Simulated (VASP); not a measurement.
# InP (F-43m) in VASP: single point with PBE

Aim: the single point of InP with PBE.

Everything below comes from runs of VASP 6.6.1. Logs are shortened: lines on timing, memory, paths and dates and some standing lists are left out, and cuts for length are marked.

## Step 1: The cell of the first run

Symmetry: F-43m, No. 216, cubic system. The conventional cell has a = 5.904 Å, b = 5.904 Å, c = 5.904 Å, α = 90.00°, β = 90.00°, γ = 90.00°. Within 3.4 Å of In (site symmetry -43m) lie 4 P at 2.56 Å. Within 3.4 Å of P (site symmetry -43m) lie 4 In at 2.56 Å.

## Step 2: Single point, PBE

POSCAR reads:

```
InP
1.0
    0.0000000000      2.9519760000      2.9519760000
    2.9519760000      0.0000000000      2.9519760000
    2.9519760000      2.9519760000      0.0000000000
In P
1 1
Direct
    0.0000000000      0.0000000000      0.0000000000
    0.2500000000      0.2500000000      0.2500000000
```

INCAR.step1 reads:

```
SYSTEM = InP
ALGO = Normal
EDIFF = 1E-6
ENCUT = 400
GGA = PE
GGA_COMPAT = .FALSE.
ISIF = 2
ISMEAR = 0
LASPH = .TRUE.
LCHARG = .TRUE.
LORBIT = 11
LREAL = .FALSE.
LWAVE = .FALSE.
NBANDS = 16
NEDOS = 2001
NELM = 120
PREC = Accurate
SIGMA = 0.01
```

KPOINTS.step1 reads:

```
k-points
0
G
  7 7 7
  0 0 0
```

INCAR.step2 reads:

```
SYSTEM = InP
ALGO = Normal
EDIFF = 1E-6
ENCUT = 400
GGA = PE
GGA_COMPAT = .FALSE.
ICHARG = 11
ISIF = 2
ISMEAR = -5
LASPH = .TRUE.
LCHARG = .FALSE.
LORBIT = 11
LREAL = .FALSE.
LWAVE = .FALSE.
NEDOS = 1001
NELM = 120
PREC = Accurate
SIGMA = 0.01
```

KPOINTS.step2 reads:

```
k-points
0
G
  11 11 11
  0 0 0
```

Potentials or basis: VASP PAW PBE potentials, release 64 (In_d, P).

Run with:

```console
$ cat potpaw_PBE.64/In_d/POTCAR potpaw_PBE.64/P/POTCAR > POTCAR
$ cp INCAR.step1 INCAR
$ cp KPOINTS.step1 KPOINTS
$ mpirun -np 1 vasp_std > vasp.out
$ cp INCAR.step2 INCAR
$ cp KPOINTS.step2 KPOINTS
$ mpirun -np 1 vasp_std > vasp.out
```

OUTCAR:

```text
SYSTEM = InP
   EDIFF = 1E-6
   ENCUT = 400
   GGA = PE
   ICHARG = 11
   ISIF = 2
   ISMEAR = -5
   LASPH = .TRUE.
   LORBIT = 11
   LREAL = .FALSE.
   NELM = 120
   PREC = Accurate

 ion  position               nearest neighbor table
   1  0.000  0.000  0.000-   2 2.56   2 2.56   2 2.56   2 2.56
   2  0.250  0.250  0.250-   1 2.56   1 2.56   1 2.56   1 2.56

  LATTYP: Found a face centered cubic cell.
 ALAT       =     5.9039520000

  Lattice vectors:

 A1 = (   0.0000000000,   2.9519760000,   2.9519760000)
 A2 = (   2.9519760000,   0.0000000000,   2.9519760000)
 A3 = (   2.9519760000,   2.9519760000,   0.0000000000)

Analysis of symmetry for initial positions (statically):
=====================================================================
 Subroutine PRICEL returns:
 Original cell was already a primitive cell.

 Routine SETGRP: Setting up the symmetry group for a
 face centered cubic supercell.

 Subroutine GETGRP returns: Found 24 space group operations
 (whereof 24 operations were pure point group operations)
 out of a pool of 48 trial point group operations.

The static configuration has the point symmetry T_d .

Analysis of symmetry for dynamics (positions and initial velocities):
=====================================================================
 Subroutine PRICEL returns:
 Original cell was already a primitive cell.

 Routine SETGRP: Setting up the symmetry group for a
 face centered cubic supercell.

 Subroutine GETGRP returns: Found 24 space group operations
 (whereof 24 operations were pure point group operations)
 out of a pool of 48 trial point group operations.

The dynamic configuration has the point symmetry T_d .

 Subroutine INISYM returns: Found 24 space group operations
 (whereof 24 operations are pure point group operations),
 and found     1 'primitive' translations

----------------------------------------------------------------------------------------

                                     Primitive cell

  volume of cell :      51.4480

  direct lattice vectors                    reciprocal lattice vectors
     0.000000000  2.951976000  2.951976000    -0.169378071  0.169378071  0.169378071
     2.951976000  0.000000000  2.951976000     0.169378071 -0.169378071  0.169378071
     2.951976000  2.951976000  0.000000000     0.169378071  0.169378071 -0.169378071

  length of vectors
     4.174724495  4.174724495  4.174724495     0.293371424  0.293371424  0.293371424

  position of ions in fractional coordinates (direct lattice)
     0.000000000  0.000000000  0.000000000
     0.250000000  0.250000000  0.250000000

  ion indices of the primitive-cell ions
   primitive index   ion index
                 1           1
                 2           2

----------------------------------------------------------------------------------------

 KPOINTS: k-points

Automatic generation of k-mesh.
 Grid dimensions read from file:
 generate k-points for:   11   11   11

 Generating k-lattice:

  Cartesian coordinates                     Fractional coordinates (reciprocal lattice)
    -0.015398006  0.015398006  0.015398006     0.090909091  0.000000000  0.000000000
     0.015398006 -0.015398006  0.015398006     0.000000000  0.090909091  0.000000000
     0.015398006  0.015398006 -0.015398006     0.000000000  0.000000000  0.090909091

  Length of vectors
     0.026670129  0.026670129  0.026670129

  Shift w.r.t. Gamma in fractional coordinates (k-lattice)
     0.000000000  0.000000000  0.000000000

 TETIRR: Found    201 inequivalent tetrahedra from     7986

 Subroutine IBZKPT returns following result:
 ===========================================

 Found     56 irreducible k-points:

 Following reciprocal coordinates:
            Coordinates               Weight
  0.000000  0.000000  0.000000      1.000000
  0.090909  0.000000  0.000000      8.000000
  0.181818  0.000000  0.000000      8.000000
  0.272727  0.000000  0.000000      8.000000
  0.363636  0.000000  0.000000      8.000000
  0.454545  0.000000  0.000000      8.000000
[... 16 lines left out ...]
 -0.272727  0.181818  0.000000     24.000000
 -0.181818  0.181818  0.000000     12.000000
 [... further k-points ...]
   k-points           NKPTS =     56   k-points in BZ     NKDIM =     56   number of bands    NBANDS=     13
   number of dos      NEDOS =   1001   number of ions     NIONS =      2
   total plane-waves  NPLWV =  21952
   dimension x,y,z NGX =    28 NGY =   28 NGZ =   28
   dimension x,y,z NGXF=    56 NGYF=   56 NGZF=   56
   ions per type =               1   1
   NGX,Y,Z   is equivalent  to a cutoff of  11.15, 11.15, 11.15 a.u.
   NGXF,Y,Z  is equivalent  to a cutoff of  22.30, 22.30, 22.30 a.u.
 SYSTEM =  InP
   PREC   = accura    normal or accurate (medium, high low for compatibility)
   ISTART =      0    job   : 0-new  1-cont  2-samecut
   ICHARG =     11    charge: 1-file 2-atom 10-const
   ISPIN  =      1    spin polarized calculation?
   LNONCOLLINEAR =      F non collinear calculations
   LSORBIT =      F    spin-orbit coupling
   LASPH  =      T    aspherical Exc in radial PAW
   ENCUT  =  400.0 eV  29.40 Ry    5.42 a.u.   6.81  6.81  6.81*2*pi/ulx,y,z
   NELM   =    120;   NELMIN=  2; NELMDL=  0     # of ELM steps
   EDIFF  = 0.1E-05   stopping-criterion for ELM
   LREAL  =      F    real-space projection
   EDIFFG = 0.1E-04   stopping-criterion for IOM
   NSW    =      0    number of steps for IOM
   IBRION =     -1    ionic relax: 0-MD 1-quasi-New 2-CG
   NFREE  =      0    steps in history (QN), initial steepest desc. (CG)
   ISIF   =      2    stress and relaxation
   ISYM   =      2    0-nonsym 1-usesym 2-fastsym
   POTIM  = 0.5000    time-step for ionic-motion
   TEBEG  =    0.0;   TEEND  =   0.0 temperature during run
   PSTRESS=    0.0 pullay stress
   NELECT =      18.0000    total number of electrons
   NUPDOWN=      -1.0000    fix difference up-down
   EMIN   =  10.00;   EMAX   =-10.00  energy-range for DOS
   EFERMI =   0.00;   METHOD = LEGACY
   ISMEAR =    -5;   SIGMA  =   0.01  broadening in eV -4-tet -1-fermi 0-gaus
   EFERMI_NEDOS =   21; number of points for ismear=-14 and -15
   IALGO  =     38    algorithm
   IMIX   =      4    mixing-type and parameters
     AMIX     =   0.40;   BMIX     =  1.00
     AMIX_MAG =   1.60;   BMIX_MAG =  1.00
  volume/ion in A,a.u.               =      25.72       173.59
  Fermi-wavevector in a.u.,A,eV,Ry     =   1.153567  2.179926 18.105503  1.330717
  Thomas-Fermi vector in A             =   2.290210
   LORBIT       =     11    0 simple, 1 ext, 2 COOP (PROOUT), +10 PAW based schemes
   GGA     = PE    functional components
   LHFCALC =     F    Hartree Fock is set to
   AEXX    =    0.0000 exact exchange contribution
   IVDW    =     0    specifies the selected vdW correction
   LEPSILON=     F    determine dielectric tensor
   LRPA    =     F    only Hartree local field effects (RPA)
 non-spin polarized calculation
 Fermi weights with tetrahedron method with Bloechl corrections
  energy-cutoff  :      400.00
  volume of cell :       51.45
 maximum number of plane-waves:       950

 number of electron      17.9999989 magnetization

 Free energy of the ion-electron system (eV)
  ---------------------------------------------------
  ext. energy  EPLUGINS =         0.00000000
  ---------------------------------------------------
  free energy    TOTEN  =        -8.40072037 eV

  energy without entropy =       -8.40072037  energy(sigma->0) =       -8.40072037

 E-fermi :   4.9742     XC(G=0):  -9.1851

 val. band max:        4.9543141978   @ k =   0.0000   0.0000   0.0000
 cond. band min:       5.5462138921   @ k =   0.0000   0.0000   0.0000
 fundamental gap:      0.5918996942
 Fermi energy:         4.9742122667

 k-point     1 :       0.0000    0.0000    0.0000
  band No.  band energies     occupation
      1      -9.1924      2.00000
      2      -9.1924      2.00000
      3      -9.1924      2.00000
      4      -9.0494      2.00000
      5      -9.0494      2.00000
      6      -6.4152      2.00000
      7       4.9543      2.00000
      8       4.9543      2.00000
      9       4.9543      2.00000
     10       5.5462      0.00000
     11       9.0452      0.00000
     12       9.0452      0.00000
     13       9.0452      0.00000

 k-point     2 :       0.0909    0.0000    0.0000
  band No.  band energies     occupation
      1      -9.2017      2.00000
      2      -9.1886      2.00000
      3      -9.1886      2.00000
      4      -9.0493      2.00000
      5      -9.0493      2.00000
      6      -6.3234      2.00000
      7       3.9182      2.00000
      8       4.8543      2.00000
      9       4.8543      2.00000
     10       6.2930      0.00000
     11       9.0831      0.00000
     12       9.1978      0.00000
     13       9.1978      0.00000

 k-point     3 :       0.1818    0.0000    0.0000
  band No.  band energies     occupation
      1      -9.2261      2.00000
      2      -9.1790      2.00000
      3      -9.1790      2.00000
      4      -9.0486      2.00000
      5      -9.0486      2.00000
      6      -6.0575      2.00000
      7       2.5553      2.00000
      8       4.6168      2.00000
      9       4.6168      2.00000
     10       6.7030      0.00000
     11       9.5295      0.00000
     12       9.5295      0.00000
     13       9.5332      0.00000
[... 305 lines left out ...]
 k-point    23 :      -0.2727    0.1818    0.0000
  band No.  band energies     occupation
      1      -9.2883      2.00000
      2      -9.1529      2.00000
      3      -9.1505      2.00000
      4      -9.0510      2.00000
      5      -9.0419      2.00000
      6      -5.0780      2.00000
      7       0.4363      2.00000
      8       2.6395      2.00000
      9       4.1286      2.00000
     10       7.7558      0.00000
     11       9.7537      0.00000
     12      10.2441      0.00000
     13      10.5620      0.00000

 k-point    24 :      -0.1818    0.1818    0.0000
  band No.  band energies     occupation
      1      -9.2664      2.00000
      2      -9.1630      2.00000
      3      -9.1591      2.00000
      4      -9.0540      2.00000
      5      -9.0418      2.00000
      6      -5.5142      2.00000
      7       1.2986      2.00000
      8       3.0935      2.00000
      9       4.4382      2.00000
     10       7.6721      0.00000
     11       9.5491      0.00000
     12       9.8825      0.00000
     13      10.1681      0.00000

 [... further k-points ...]

------------------------ aborting loop because EDIFF is reached ----------------------------------------

  FORCE on cell =-STRESS in cart. coord.  units (eV):
  Direction    XX          YY          ZZ          XY          YZ          ZX
  --------------------------------------------------------------------------------------
  -------------------------------------------------------------------------------------
  Total        0.5848392      0.5848392      0.5848392      0.0000000      0.0000000     -0.0000000
  in kB       18.2128791     18.2128791     18.2128791      0.0000000      0.0000000     -0.0000000
  external PRESSURE =      18.2128791 kB  Pullay stress =       0.0000000 kB

 VOLUME and BASIS-vectors are now :
 -----------------------------------------------------------------------------
  energy-cutoff  :      400.00
  volume of cell :       51.45
      direct lattice vectors                 reciprocal lattice vectors
     0.000000000  2.951976000  2.951976000    -0.169378071  0.169378071  0.169378071
     2.951976000  0.000000000  2.951976000     0.169378071 -0.169378071  0.169378071
     2.951976000  2.951976000  0.000000000     0.169378071  0.169378071 -0.169378071

 POSITION                                       TOTAL-FORCE (eV/Angst)
 -----------------------------------------------------------------------------------
      0.00000      0.00000      0.00000         0.000000      0.000000      0.000000
      1.47599      1.47599      1.47599        -0.000000     -0.000000     -0.000000
 -----------------------------------------------------------------------------------
    total drift:                                0.000000      0.000000      0.000000

  FREE ENERGIE OF THE ION-ELECTRON SYSTEM (eV)
  ---------------------------------------------------
  free  energy   TOTEN  =        -8.4007203670 eV

  energy  without entropy=       -8.4007203670  energy(sigma->0) =       -8.40072037

 total charge

# of ion       s       p       d       tot
------------------------------------------
    1        0.827   0.745   9.897  11.469
    2        1.032   1.483   0.000   2.515
--------------------------------------------------
tot          1.859   2.228   9.897  13.984
```

Run time: 30 s. Hardware: 1 thread of Intel Xeon 8481C, shared host; peak memory 0.16 GiB.

What came out:

```yaml
Valence_electrons_inside_the_program's_atomic_spheres: In 11.47; P 2.52
```

Caveat: spin-orbit coupling is left out, which moves the levels of the heavy elements.
